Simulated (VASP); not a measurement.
# HfO2 in VASP: single point with PBE+D3(BJ)

Aim: the single point of HfO2 with PBE+D3(BJ).

Program: VASP 6.6.1. These are calculated values, not measurements. Logs are shortened: lines on timing, memory, paths and dates and some standing lists are left out, and cuts for length are marked.

**1. The cell of the first run**

The cell holds a slab with vacuum, 3 atoms: a = 3.109 Å, b = 3.109 Å, c = 32.000 Å, α = 90.00°, β = 90.00°, γ = 120.00°.

**2. Single point, PBE+D3(BJ)**

File INCAR:

```
  ALGO = Normal
  DIPOL = 0.5 0.5 0.500
  EDIFF = 1E-6
  ENCUT = 520
  GGA = PE
  GGA_COMPAT = False
  IDIPOL = 3
  ISIF = 2
  ISMEAR = 0
  IVDW = 12
  LASPH = True
  LCHARG = True
  LDIPOL = True
  LELF = True
  LREAL = False
  LVACPOTAV = True
  LVHAR = True
  LWAVE = False
  NBANDS = 18
  NELM = 120
  NELMDL = -8
  PREC = Accurate
  SIGMA = 0.02
```

File KPOINTS:

```
k-points
0
Gamma
  12 12 1
```

File POSCAR:

```
HfO2
1.0
    3.1091090368      0.0000000000      0.0000000000
   -1.5545545184      2.6925674090      0.0000000000
    0.0000000000      0.0000000000     32.0000000000
Hf O
1 2
Direct
    0.0000000000      0.0000000000      0.5000000000
    0.3333333333      0.6666666667      0.5364349059
    0.3333333333      0.6666666667      0.4635650941
```

Potentials or basis: VASP PAW PBE potentials, release 64 (Hf_pv, O).

Command:

```sh
$ cat potpaw_PBE.64/Hf_pv/POTCAR potpaw_PBE.64/O/POTCAR > POTCAR
$ mpirun -np 1 vasp_std > vasp.out
```

OUTCAR:

```text
EDIFF = 1E-6
   ENCUT = 520
   GGA = PE
   ISIF = 2
   ISMEAR = 0
   IVDW = 12
   LASPH = True
   LREAL = False
   NELM = 120
   NELMDL = -8
   PREC = Accurate
 IVDW          = 12

 ion  position               nearest neighbor table
   1  0.000  0.000  0.500-   2 2.14   3 2.14   2 2.14   3 2.14   2 2.14   3 2.14
   2  0.333  0.667  0.536-   1 2.14   1 2.14   1 2.14
   3  0.333  0.667  0.464-   1 2.14   1 2.14   1 2.14

  LATTYP: Found a hexagonal cell.
 ALAT       =     3.1091090368
 C/A-ratio  =    10.2923376508

  Lattice vectors:

 A1 = (   3.1091090368,   0.0000000000,   0.0000000000)
 A2 = (  -1.5545545184,   2.6925674090,   0.0000000000)
 A3 = (   0.0000000000,   0.0000000000,  32.0000000000)

Analysis of symmetry for initial positions (statically):
=====================================================================
 Subroutine PRICEL returns:
 Original cell was already a primitive cell.

 Routine SETGRP: Setting up the symmetry group for a
 hexagonal supercell.

 Subroutine GETGRP returns: Found 12 space group operations
 (whereof 12 operations were pure point group operations)
 out of a pool of 24 trial point group operations.

The static configuration has the point symmetry D_3h.

Analysis of symmetry for dynamics (positions and initial velocities):
=====================================================================
 Subroutine PRICEL returns:
 Original cell was already a primitive cell.

 Routine SETGRP: Setting up the symmetry group for a
 hexagonal supercell.

 Subroutine GETGRP returns: Found 12 space group operations
 (whereof 12 operations were pure point group operations)
 out of a pool of 24 trial point group operations.

The dynamic configuration has the point symmetry D_3h.

 Subroutine INISYM returns: Found 12 space group operations
 (whereof 12 operations are pure point group operations),
 and found     1 'primitive' translations

----------------------------------------------------------------------------------------

                                     Primitive cell

  volume of cell :     267.8875

  direct lattice vectors                    reciprocal lattice vectors
     3.109109037  0.000000000  0.000000000     0.321635552  0.185696372  0.000000000
    -1.554554518  2.692567409  0.000000000     0.000000000  0.371392745  0.000000000
     0.000000000  0.000000000 32.000000000     0.000000000  0.000000000  0.031250000

  length of vectors
     3.109109037  3.109109037 32.000000000     0.371392745  0.371392745  0.031250000

  position of ions in fractional coordinates (direct lattice)
     0.000000000  0.000000000  0.500000000
     0.333333333  0.666666667  0.536434906
     0.333333333  0.666666667  0.463565094

  ion indices of the primitive-cell ions
   primitive index   ion index
                 1           1
                 2           2
                 3           3

----------------------------------------------------------------------------------------

 KPOINTS: k-points

Automatic generation of k-mesh.
 Grid dimensions read from file:
 generate k-points for:   12   12    1

 Generating k-lattice:

  Cartesian coordinates                     Fractional coordinates (reciprocal lattice)
     0.026802963  0.015474698  0.000000000     0.083333333  0.000000000  0.000000000
     0.000000000  0.030949395  0.000000000     0.000000000  0.083333333  0.000000000
     0.000000000  0.000000000  0.031250000     0.000000000  0.000000000  1.000000000

  Length of vectors
     0.030949395  0.030949395  0.031250000

  Shift w.r.t. Gamma in fractional coordinates (k-lattice)
     0.000000000  0.000000000  0.000000000

 Subroutine IBZKPT returns following result:
 ===========================================

 Found     19 irreducible k-points:

 Following reciprocal coordinates:
            Coordinates               Weight
  0.000000  0.000000  0.000000      1.000000
  0.083333  0.000000  0.000000      6.000000
  0.166667  0.000000  0.000000      6.000000
  0.250000  0.000000  0.000000      6.000000
  0.333333  0.000000  0.000000      6.000000
  0.416667 -0.000000  0.000000      6.000000
[... 11 lines left out ...]
  0.333333  0.250000  0.000000     12.000000
  0.333333  0.333333  0.000000      2.000000
   k-points           NKPTS =     19   k-points in BZ     NKDIM =     19   number of bands    NBANDS=     18
   number of dos      NEDOS =    301   number of ions     NIONS =      3
   total plane-waves  NPLWV = 138240
   dimension x,y,z NGX =    24 NGY =   24 NGZ =  240
   dimension x,y,z NGXF=    48 NGYF=   48 NGZF=  480
   ions per type =               1   2
   NGX,Y,Z   is equivalent  to a cutoff of  12.83, 12.83, 12.47 a.u.
   NGXF,Y,Z  is equivalent  to a cutoff of  25.67, 25.67, 24.94 a.u.
 SYSTEM =  unknown system
   PREC   = accura    normal or accurate (medium, high low for compatibility)
   ISTART =      0    job   : 0-new  1-cont  2-samecut
   ICHARG =      2    charge: 1-file 2-atom 10-const
   ISPIN  =      1    spin polarized calculation?
   LNONCOLLINEAR =      F non collinear calculations
   LSORBIT =      F    spin-orbit coupling
   LASPH  =      T    aspherical Exc in radial PAW
   ENCUT  =  520.0 eV  38.22 Ry    6.18 a.u.   5.78  5.78 59.50*2*pi/ulx,y,z
   NELM   =    120;   NELMIN=  2; NELMDL= -8     # of ELM steps
   EDIFF  = 0.1E-05   stopping-criterion for ELM
   LREAL  =      F    real-space projection
   EDIFFG = 0.1E-04   stopping-criterion for IOM
   NSW    =      0    number of steps for IOM
   IBRION =     -1    ionic relax: 0-MD 1-quasi-New 2-CG
   NFREE  =      0    steps in history (QN), initial steepest desc. (CG)
   ISIF   =      2    stress and relaxation
   ISYM   =      2    0-nonsym 1-usesym 2-fastsym
   POTIM  = 0.5000    time-step for ionic-motion
   TEBEG  =    0.0;   TEEND  =   0.0 temperature during run
   PSTRESS=    0.0 pullay stress
   NELECT =      22.0000    total number of electrons
   NUPDOWN=      -1.0000    fix difference up-down
   EMIN   =  10.00;   EMAX   =-10.00  energy-range for DOS
   EFERMI =   0.00;   METHOD = LEGACY
   ISMEAR =     0;   SIGMA  =   0.02  broadening in eV -4-tet -1-fermi 0-gaus
   EFERMI_NEDOS =   21; number of points for ismear=-14 and -15
   IALGO  =     38    algorithm
   IMIX   =      4    mixing-type and parameters
     AMIX     =   0.40;   BMIX     =  1.00
     AMIX_MAG =   1.60;   BMIX_MAG =  1.00
  volume/ion in A,a.u.               =      89.30       602.60
  Fermi-wavevector in a.u.,A,eV,Ry     =   0.711593  1.344715  6.889505  0.506364
  Thomas-Fermi vector in A             =   1.798745
   LORBIT       =      0    0 simple, 1 ext, 2 COOP (PROOUT), +10 PAW based schemes
   GGA     = PE    functional components
   LHFCALC =     F    Hartree Fock is set to
   AEXX    =    0.0000 exact exchange contribution
   IVDW    =    12    specifies the selected vdW correction
   LEPSILON=     F    determine dielectric tensor
   LRPA    =     F    only Hartree local field effects (RPA)
 non-spin polarized calculation
 Gauss-broadening in eV      SIGMA  =   0.02
  energy-cutoff  :      520.00
  volume of cell :      267.89
 maximum number of plane-waves:      7264
 NGX is ok and might be reduce to    24
   NGX = 11   NGY = 11   NGZ =119

 dipolmoment           0.000000      0.000000      0.000000 electrons x Angstroem

 number of electron      22.0000007 magnetization

 dipolmoment           0.000000      0.000000     -0.000000 electrons x Angstroem

 Free energy of the ion-electron system (eV)
  ---------------------------------------------------
  ext. energy  EPLUGINS =         0.00000000
  ---------------------------------------------------
  free energy    TOTEN  =       -28.14202823 eV

  energy without entropy =      -28.14202823  energy(sigma->0) =      -28.14202823

 E-fermi :  -6.5760     XC(G=0):  -1.8822

 val. band max:       -6.7062096434   @ k =   0.1667   0.1667   0.0000
 cond. band min:      -4.6845880511   @ k =   0.2500   0.2500   0.0000
 fundamental gap:      2.0216215923
 Fermi energy:        -6.5759550809

 k-point     1 :       0.0000    0.0000    0.0000
  band No.  band energies     occupation
      1     -36.6069      2.00000
      2     -36.2330      2.00000
      3     -36.2330      2.00000
      4     -24.4755      2.00000
      5     -22.4482      2.00000
      6     -11.1120      2.00000
[... 10 lines left out ...]
     17       0.0776      0.00000
     18       0.9430      0.00000

 k-point     2 :       0.0833    0.0000    0.0000
  band No.  band energies     occupation
      1     -36.5910      2.00000
      2     -36.3053      2.00000
      3     -36.2465      2.00000
      4     -24.3850      2.00000
      5     -22.4850      2.00000
      6     -10.9985      2.00000
[... 10 lines left out ...]
     17       0.2391      0.00000
     18       1.2030      0.00000

 k-point     3 :       0.1667    0.0000    0.0000
  band No.  band energies     occupation
      1     -36.5473      2.00000
      2     -36.4971      2.00000
      3     -36.2831      2.00000
      4     -24.1466      2.00000
      5     -22.5856      2.00000
      6     -10.7680      2.00000
[... 10 lines left out ...]
     17       0.6684      0.00000
     18       1.6948      0.00000

 k-point     4 :       0.2500    0.0000    0.0000
  band No.  band energies     occupation
      1     -36.7468      2.00000
      2     -36.4867      2.00000
      3     -36.3327      2.00000
      4     -23.8416      2.00000
      5     -22.7232      2.00000
      6     -10.9636      2.00000
[... 270 lines left out ...]
      4     -23.2593      2.00000
      5     -22.9853      2.00000
      6     -10.6197      2.00000
[... 10 lines left out ...]
     17       4.4829      0.00000
     18       4.6159      0.00000

 k-point    18 :       0.3333    0.2500    0.0000
  band No.  band energies     occupation
      1     -37.0661      2.00000
      2     -36.7018      2.00000
      3     -36.3400      2.00000
      4     -23.1550      2.00000
      5     -23.0306      2.00000
      6     -10.8728      2.00000
[... 10 lines left out ...]
     17       5.5745      0.00000
     18       5.8919      0.00000

 k-point    19 :       0.3333    0.3333    0.0000
  band No.  band energies     occupation
      1     -37.0249      2.00000
      2     -36.7842      2.00000
      3     -36.3316      2.00000
      4     -23.1121      2.00000
      5     -23.0453      2.00000
      6     -11.0107      2.00000
[... 10 lines left out ...]
     17       6.2298      0.00000
     18       6.3923      0.00000

------------------------ aborting loop because EDIFF is reached ----------------------------------------

 vacuum level on the upper side and lower side of the slab       (xc-potential included)        -0.107        -0.107

 Edisp (eV)   -0.34377

 E8    (eV) :    -0.1565

  FORCE on cell =-STRESS in cart. coord.  units (eV):
  Direction    XX          YY          ZZ          XY          YZ          ZX
  --------------------------------------------------------------------------------------
  -------------------------------------------------------------------------------------
  Total      -0.51435    -0.51435    -0.41157     0.00000     0.00000     0.00000
  in kB      -3.07620    -3.07620    -2.46151     0.00000     0.00000     0.00000
  external pressure =       -2.87 kB  Pullay stress =        0.00 kB

 VOLUME and BASIS-vectors are now :
 -----------------------------------------------------------------------------
  energy-cutoff  :      520.00
  volume of cell :      267.89
      direct lattice vectors                 reciprocal lattice vectors
     3.109109037  0.000000000  0.000000000     0.321635552  0.185696372  0.000000000
    -1.554554518  2.692567409  0.000000000     0.000000000  0.371392745  0.000000000
     0.000000000  0.000000000 32.000000000     0.000000000  0.000000000  0.031250000

 POSITION                                       TOTAL-FORCE (eV/Angst)
 -----------------------------------------------------------------------------------
      0.00000      0.00000     16.00000         0.000000     -0.000000      0.000000
     -0.00000      1.79504     17.16592         0.000000     -0.000000     -0.155386
     -0.00000      1.79504     14.83408        -0.000000      0.000000      0.155386
 -----------------------------------------------------------------------------------
    total drift:                                0.000000     -0.000000     -0.000000

  FREE ENERGIE OF THE ION-ELECTRON SYSTEM (eV)
  ---------------------------------------------------
  free  energy   TOTEN  =       -28.4858025150 eV

  energy  without entropy=      -28.4858025150  energy(sigma->0) =      -28.48580252

 vacuum level on the upper side and lower side of the slab         1.498         1.498
```

Run time: 2.1 min. Hardware: 1 thread of Intel Xeon 8481C, shared host; peak memory 0.42 GiB.

Results:

| Property | Result |
| --- | --- |
| Free energy | -28.4858 eV |
| Largest force | 0.155 eV/Å |
| Band gap on the k mesh | 2.02 eV (least direct gap 2.13 eV) |
| Dispersion energy per atom | -0.115 eV |
| Ionisation potential of the upper face | 8.20 eV |

Forces in eV/Å, atoms in the order of the input:
```
Hf   0.000  0.000  0.000
O    0.000  0.000 -0.155
O    0.000  0.000  0.155
```

Levels at points of the mesh, in eV from the valence-band top:
```csv
k point,band 9,band 10,band 11,band 12,band 13,band 14
"(0.00, 0.00, 0.00)",-1.76,-1.76,-0.22,3.55,5.35,6.10
"(0.50, 0.00, 0.00)",-2.78,-1.60,-0.09,2.45,6.40,6.90
```

Caveat: spin-orbit coupling is left out, which moves the levels of the heavy elements.
